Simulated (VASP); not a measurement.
# Cd3CuO (P4/mmm) in VASP: further runs

Runs on Cd3CuO. Level: PBE. Tasks: relaxation of cell and atoms.

Program: VASP 6.6.1. These are calculated values, not measurements. Logs are shortened: lines on timing, memory, paths and dates and some standing lists are left out, and cuts for length are marked.

## 1. The cell of the first run

Symmetry: P4/mmm, No. 123, tetragonal system. The conventional cell has a = 3.161 Å, b = 3.161 Å, c = 9.774 Å, α = 90.00°, β = 90.00°, γ = 90.00°. Cd (site symmetry 4/mmm) has 4 O at 2.24 Å within 3.0 Å. Cd (site symmetry 4mm) has 4 Cu at 2.76 Å and 6 Cd at 3.16 to 3.26 Å within 3.6 Å. Cu (site symmetry 4/mmm) has 8 Cd at 2.76 Å and 4 Cu at 3.16 Å within 3.6 Å. Within 3.0 Å of O (site symmetry 4/mmm) lie 4 Cd at 2.24 Å.

The cell was generated, and may not be a known phase.

## 2. Relaxation of cell and atoms, PBE

Input file INCAR:

```
SYSTEM = Cd3CuO
PREC = Accurate
ENCUT = 600
EDIFF = 1E-6
ISMEAR = 0
SIGMA = 0.1
LREAL = .FALSE.
LASPH = .TRUE.
NELM = 60
ALGO = Normal
ISIF = 3
LWAVE = .FALSE.
LCHARG = .FALSE.
GGA = PE
IBRION = 2
NSW = 100
EDIFFG = -0.01
```

Input file KPOINTS:

```
regular mesh
0
G
  10 10 4
  0 0 0
```

Input file POSCAR:

```
Cd3CuO
1.0
    3.1610435300      0.0000000000      0.0000000000
    0.0000000000      3.1610435300      0.0000000000
    0.0000000000      0.0000000000      9.7736047347
Cd Cu O
3 1 1
Direct
    0.5000000000      0.5000000000      0.5000000000
    0.5000000000      0.5000000000      0.1664733011
    0.5000000000      0.5000000000      0.8335266989
    0.0000000000      0.0000000000      0.0000000000
    0.0000000000      0.0000000000      0.5000000000
```

Potentials or basis: VASP PAW PBE potentials, release 64 (Cd, Cu, O).

Launch:

```
> cat potpaw_PBE.64/Cd/POTCAR potpaw_PBE.64/Cu/POTCAR potpaw_PBE.64/O/POTCAR > POTCAR
> mpirun -np 1 vasp_std > vasp.out
```

OUTCAR:

```text
SYSTEM = Cd3CuO
   PREC = Accurate
   ENCUT = 600
   EDIFF = 1E-6
   ISMEAR = 0
   LREAL = .FALSE.
   LASPH = .TRUE.
   NELM = 60
   ISIF = 3
   GGA = PE
   IBRION = 2
   NSW = 100
   EDIFFG = -0.01

 ion  position               nearest neighbor table
   1  0.500  0.500  0.500-   5 2.24   5 2.24   5 2.24   5 2.24   2 3.26   3 3.26
   2  0.500  0.500  0.166-   4 2.76   4 2.76   4 2.76   4 2.76   3 3.25   1 3.26
   3  0.500  0.500  0.834-   4 2.76   4 2.76   4 2.76   4 2.76   2 3.25   1 3.26
   4  0.000  0.000  0.000-   2 2.76   3 2.76   2 2.76   3 2.76   2 2.76   3 2.76   2 2.76   3 2.76

   5  0.000  0.000  0.500-   1 2.24   1 2.24   1 2.24   1 2.24

  LATTYP: Found a simple tetragonal cell.
 ALAT       =     3.1610435300
 C/A-ratio  =     3.0918918522

  Lattice vectors:

 A1 = (   3.1610435300,   0.0000000000,   0.0000000000)
 A2 = (   0.0000000000,   3.1610435300,   0.0000000000)
 A3 = (   0.0000000000,   0.0000000000,   9.7736047347)

Analysis of symmetry for initial positions (statically):
=====================================================================
 Subroutine PRICEL returns:
 Original cell was already a primitive cell.

 Routine SETGRP: Setting up the symmetry group for a
 simple tetragonal supercell.

 Subroutine GETGRP returns: Found 16 space group operations
 (whereof 16 operations were pure point group operations)
 out of a pool of 16 trial point group operations.

The static configuration has the point symmetry D_4h.

Analysis of symmetry for dynamics (positions and initial velocities):
=====================================================================
 Subroutine PRICEL returns:
 Original cell was already a primitive cell.

 Routine SETGRP: Setting up the symmetry group for a
 simple tetragonal supercell.

 Subroutine GETGRP returns: Found 16 space group operations
 (whereof 16 operations were pure point group operations)
 out of a pool of 16 trial point group operations.

The dynamic configuration has the point symmetry D_4h.

 Subroutine INISYM returns: Found 16 space group operations
 (whereof 16 operations are pure point group operations),
 and found     1 'primitive' translations

----------------------------------------------------------------------------------------

                                     Primitive cell

  volume of cell :      97.6598

  direct lattice vectors                    reciprocal lattice vectors
     3.161043530  0.000000000  0.000000000     0.316351227  0.000000000  0.000000000
     0.000000000  3.161043530  0.000000000     0.000000000  0.316351227  0.000000000
     0.000000000  0.000000000  9.773604735     0.000000000  0.000000000  0.102316395

  length of vectors
     3.161043530  3.161043530  9.773604735     0.316351227  0.316351227  0.102316395

  position of ions in fractional coordinates (direct lattice)
     0.500000000  0.500000000  0.500000000
     0.500000000  0.500000000  0.166473301
     0.500000000  0.500000000  0.833526699
     0.000000000  0.000000000  0.000000000
     0.000000000  0.000000000  0.500000000

  ion indices of the primitive-cell ions
   primitive index   ion index
                 1           1
                 2           2
                 3           3
                 4           4
                 5           5

----------------------------------------------------------------------------------------

 KPOINTS: regular mesh

Automatic generation of k-mesh.
 Grid dimensions read from file:
 generate k-points for:   10   10    4

 Generating k-lattice:

  Cartesian coordinates                     Fractional coordinates (reciprocal lattice)
     0.031635123  0.000000000  0.000000000     0.100000000  0.000000000  0.000000000
     0.000000000  0.031635123  0.000000000     0.000000000  0.100000000  0.000000000
     0.000000000  0.000000000  0.025579099     0.000000000  0.000000000  0.250000000

  Length of vectors
     0.031635123  0.031635123  0.025579099

  Shift w.r.t. Gamma in fractional coordinates (k-lattice)
     0.000000000  0.000000000  0.000000000

 Subroutine IBZKPT returns following result:
 ===========================================

 Found     63 irreducible k-points:

 Following reciprocal coordinates:
            Coordinates               Weight
  0.000000  0.000000  0.000000      1.000000
  0.100000  0.000000  0.000000      4.000000
  0.200000  0.000000  0.000000      4.000000
  0.300000  0.000000  0.000000      4.000000
  0.400000  0.000000  0.000000      4.000000
  0.500000  0.000000  0.000000      2.000000
[... 16 lines left out ...]
  0.100000  0.000000  0.250000      8.000000
  0.200000  0.000000  0.250000      8.000000
 [... further k-points ...]
   k-points           NKPTS =     63   k-points in BZ     NKDIM =     63   number of bands    NBANDS=     31
   number of dos      NEDOS =    301   number of ions     NIONS =      5
   total plane-waves  NPLWV =  62720
   dimension x,y,z NGX =    28 NGY =   28 NGZ =   80
   dimension x,y,z NGXF=    56 NGYF=   56 NGZF=  160
   ions per type =               3   1   1
   NGX,Y,Z   is equivalent  to a cutoff of  14.73, 14.73, 13.61 a.u.
   NGXF,Y,Z  is equivalent  to a cutoff of  29.45, 29.45, 27.22 a.u.
 SYSTEM =  Cd3CuO
   PREC   = accura    normal or accurate (medium, high low for compatibility)
   ISTART =      0    job   : 0-new  1-cont  2-samecut
   ICHARG =      2    charge: 1-file 2-atom 10-const
   ISPIN  =      1    spin polarized calculation?
   LNONCOLLINEAR =      F non collinear calculations
   LSORBIT =      F    spin-orbit coupling
   LASPH  =      T    aspherical Exc in radial PAW
   ENCUT  =  600.0 eV  44.10 Ry    6.64 a.u.   6.31  6.31 19.52*2*pi/ulx,y,z
   NELM   =     60;   NELMIN=  2; NELMDL= -5     # of ELM steps
   EDIFF  = 0.1E-05   stopping-criterion for ELM
   LREAL  =      F    real-space projection
   EDIFFG = -.1E-01   stopping-criterion for IOM
   NSW    =    100    number of steps for IOM
   IBRION =      2    ionic relax: 0-MD 1-quasi-New 2-CG
   NFREE  =      1    steps in history (QN), initial steepest desc. (CG)
   ISIF   =      3    stress and relaxation
   ISYM   =      2    0-nonsym 1-usesym 2-fastsym
   POTIM  = 0.5000    time-step for ionic-motion
   TEBEG  =    0.0;   TEEND  =   0.0 temperature during run
   PSTRESS=    0.0 pullay stress
   NELECT =      53.0000    total number of electrons
   NUPDOWN=      -1.0000    fix difference up-down
   EMIN   =  10.00;   EMAX   =-10.00  energy-range for DOS
   EFERMI =   0.00;   METHOD = LEGACY
   ISMEAR =     0;   SIGMA  =   0.10  broadening in eV -4-tet -1-fermi 0-gaus
   EFERMI_NEDOS =   21; number of points for ismear=-14 and -15
   IALGO  =     38    algorithm
   IMIX   =      4    mixing-type and parameters
     AMIX     =   0.40;   BMIX     =  1.00
     AMIX_MAG =   1.60;   BMIX_MAG =  1.00
  volume/ion in A,a.u.               =      19.53       131.81
  Fermi-wavevector in a.u.,A,eV,Ry     =   1.335349  2.523444 24.261334  1.783158
  Thomas-Fermi vector in A             =   2.464060
   LORBIT       =      0    0 simple, 1 ext, 2 COOP (PROOUT), +10 PAW based schemes
   GGA     = PE    functional components
   LHFCALC =     F    Hartree Fock is set to
   AEXX    =    0.0000 exact exchange contribution
   IVDW    =     0    specifies the selected vdW correction
   LEPSILON=     F    determine dielectric tensor
   LRPA    =     F    only Hartree local field effects (RPA)
 conjugate gradient relaxation of ions
 non-spin polarized calculation
 Gauss-broadening in eV      SIGMA  =   0.10
  energy-cutoff  :      600.00
  volume of cell :       97.66
 maximum number of plane-waves:      3289
 NGX is ok and might be reduce to    28

--------------------------------------- Ionic step        1  -------------------------------------------

 number of electron      52.9999983 magnetization

 Free energy of the ion-electron system (eV)
  ---------------------------------------------------
  ext. energy  EPLUGINS =         0.00000000
  ---------------------------------------------------
  free energy    TOTEN  =       -11.68842461 eV

  energy without entropy =      -11.68282245  energy(sigma->0) =      -11.68562353

------------------------ aborting loop because EDIFF is reached ----------------------------------------

  FORCE on cell =-STRESS in cart. coord.  units (eV):
  Direction    XX          YY          ZZ          XY          YZ          ZX
  --------------------------------------------------------------------------------------
  -------------------------------------------------------------------------------------
  Total        0.4005797      0.4005797      0.5740287      0.0000000     -0.0000000     -0.0000000
  in kB        6.5717910      6.5717910      9.4173445      0.0000000     -0.0000000     -0.0000000
  external PRESSURE =       7.5203088 kB  Pullay stress =       0.0000000 kB
[... 98 lines left out ...]
  FREE ENERGIE OF THE ION-ELECTRON SYSTEM (eV)
  ---------------------------------------------------
  free  energy   TOTEN  =       -11.6918617392 eV

  energy  without entropy=      -11.6866574138  energy(sigma->0) =      -11.68925958

[... ionic steps 4 to 15 ...]

--------------------------------------- Ionic step       16  -------------------------------------------

 number of electron      52.9999989 magnetization

------------------------ aborting loop because EDIFF is reached ----------------------------------------

  FORCE on cell =-STRESS in cart. coord.  units (eV):
  Direction    XX          YY          ZZ          XY          YZ          ZX
  --------------------------------------------------------------------------------------
  -------------------------------------------------------------------------------------
  Total        0.0493549      0.0493549      0.0098144      0.0000000      0.0000000     -0.0000000
  in kB        0.7924284      0.7924284      0.1575766      0.0000000      0.0000000     -0.0000000
  external PRESSURE =       0.5808111 kB  Pullay stress =       0.0000000 kB
[... 63 lines left out ...]
  energy  without entropy=      -11.6891799871  energy(sigma->0) =      -11.69179819

--------------------------------------- Ionic step       18  -------------------------------------------

 number of electron      52.9999989 magnetization

 Free energy of the ion-electron system (eV)
  ---------------------------------------------------
  ext. energy  EPLUGINS =         0.00000000
  ---------------------------------------------------
  free energy    TOTEN  =       -11.69447100 eV

  energy without entropy =      -11.68926446  energy(sigma->0) =      -11.69186773

 E-fermi :   2.1154     XC(G=0): -10.2105

 val. band max:        2.0841160721   @ k =   0.5000   0.2000   0.2500
 cond. band min:       2.1222307213   @ k =   0.1000   0.0000   0.5000
 fundamental gap:      0.0381146492
 Fermi energy:         2.1154464376

 k-point     1 :       0.0000    0.0000    0.0000
  band No.  band energies     occupation
      1     -15.6525      2.00000
      2      -7.1346      2.00000
      3      -7.0676      2.00000
      4      -7.0407      2.00000
      5      -6.8283      2.00000
      6      -6.4593      2.00000
[... 805 lines left out ...]
     30       6.0136      0.00000
     31       8.1669      0.00000

 [... further k-points ...]

------------------------ aborting loop because EDIFF is reached ----------------------------------------

  FORCE on cell =-STRESS in cart. coord.  units (eV):
  Direction    XX          YY          ZZ          XY          YZ          ZX
  --------------------------------------------------------------------------------------
  -------------------------------------------------------------------------------------
  Total        0.0202512      0.0202512      0.0026480      0.0000000      0.0000000      0.0000000
  in kB        0.3242678      0.3242678      0.0424003      0.0000000      0.0000000      0.0000000
  external PRESSURE =       0.2303120 kB  Pullay stress =       0.0000000 kB
[... 20 lines left out ...]
  FREE ENERGIE OF THE ION-ELECTRON SYSTEM (eV)
  ---------------------------------------------------
  free  energy   TOTEN  =       -11.6944709991 eV

  energy  without entropy=      -11.6892644626  energy(sigma->0) =      -11.69186773

 reached required accuracy - stopping structural energy minimisation
```

Run time: 78 min. Hardware: 1 thread of Intel Xeon 8259CL, shared host; peak memory 0.41 GiB.

Results:

```
Free energy                           : -11.6945 eV
Relaxed volume                        : 20.01 Å³/atom
Relaxed cell                          : a = 3.163 Å, b = 3.163 Å, c = 10.000 Å, α = 90.00°, β = 90.00°, γ = 90.00°
Space group after relaxing (to 0.1 Å) : P4/mmm (No. 123)
Energy gained by relaxing             : 1.2 meV/atom
Ionic steps                           : 18
Pressure after relaxing               : 0.0 GPa
Band gap on the k mesh                : zero (an odd number of electrons rules out a gap without spin polarisation)
```

Forces in eV/Å, atoms in the order of the input:
```
Cd   0.000  0.000  0.000
Cd   0.000  0.000 -0.002
Cd   0.000  0.000  0.002
Cu   0.000  0.000  0.000
O    0.000  0.000  0.000
```

The path:
| step | energy change (eV) | largest force (eV/Å) | pressure (GPa) | volume (Å³) |
| --- | --- | --- | --- | --- |
| 1 | 0.0000 | 0.0724 | 0.75 | 97.66 |
| 2 | -0.0034 | 0.0064 | -0.14 | 98.96 |
| 3 | -0.0034 | 0.0110 | 0.00 | 98.87 |
| 4 | -0.0034 | 0.0090 | -0.04 | 98.91 |
| 5 | -0.0045 | 0.0035 | 0.00 | 99.04 |
| 6 | -0.0053 | 0.0375 | 0.09 | 99.39 |
| 7 | -0.0054 | 0.0287 | 0.04 | 99.30 |
| 8 | -0.0054 | 0.0276 | 0.04 | 99.29 |
| 9 | -0.0052 | 0.0155 | 0.01 | 99.17 |
| 10 | -0.0054 | 0.0275 | 0.10 | 99.28 |
| 11 | -0.0055 | 0.0313 | 0.00 | 99.55 |
| 12 | -0.0055 | 0.0360 | -0.19 | 99.86 |
| 13 | -0.0055 | 0.0335 | -0.15 | 99.72 |
| 14 | -0.0055 | 0.0322 | -0.08 | 99.63 |
| 15 | -0.0057 | 0.0273 | -0.05 | 99.67 |
| 16 | -0.0060 | 0.0103 | 0.06 | 99.79 |
| 17 | -0.0060 | 0.0061 | 0.07 | 99.82 |
| 18 | -0.0060 | 0.0020 | 0.02 | 100.06 |

Final structure:
```
CELL_PARAMETERS angstrom
3.16314 0.00000 0.00000
0.00000 3.16314 0.00000
0.00000 0.00000 10.00048
ATOMIC_POSITIONS crystal
Cd 0.50000 0.50000 0.50000
Cd 0.50000 0.50000 0.16549
Cd 0.50000 0.50000 0.83451
Cu 0.00000 0.00000 0.00000
O 0.00000 0.00000 0.50000
```

Levels at points of the mesh, in eV from the Fermi level:
```
           k point  band 23  band 24  band 25  band 26  band 27  band 28  band 29  band 30
(0.00, 0.00, 0.00)    -2.69    -2.53    -2.51    -2.51    -1.84     1.70     2.06     7.10
(0.50, 0.00, 0.00)    -2.58    -1.83    -1.79    -0.71    -0.67    -0.29     1.69     3.72
(0.50, 0.50, 0.00)    -2.32    -1.81    -0.05    -0.05     1.39     2.30     2.42     2.74
(0.00, 0.00, 0.50)    -2.69    -2.53    -2.51    -2.51    -0.54    -0.37     4.07     6.15
(0.50, 0.00, 0.50)    -2.58    -1.91    -1.51    -0.99    -0.29    -0.12     0.69     4.74
(0.50, 0.50, 0.50)    -2.32    -1.81    -0.06    -0.06     1.52     1.75     2.43     3.08
```

With open d or f shells a metallic result of PBE can be an artefact of self-interaction; +U or a hybrid may open a gap.

(Part 1 of 2 ends here.)

The gap in the log of VASP goes by the Fermi energy; the results here count the filled bands.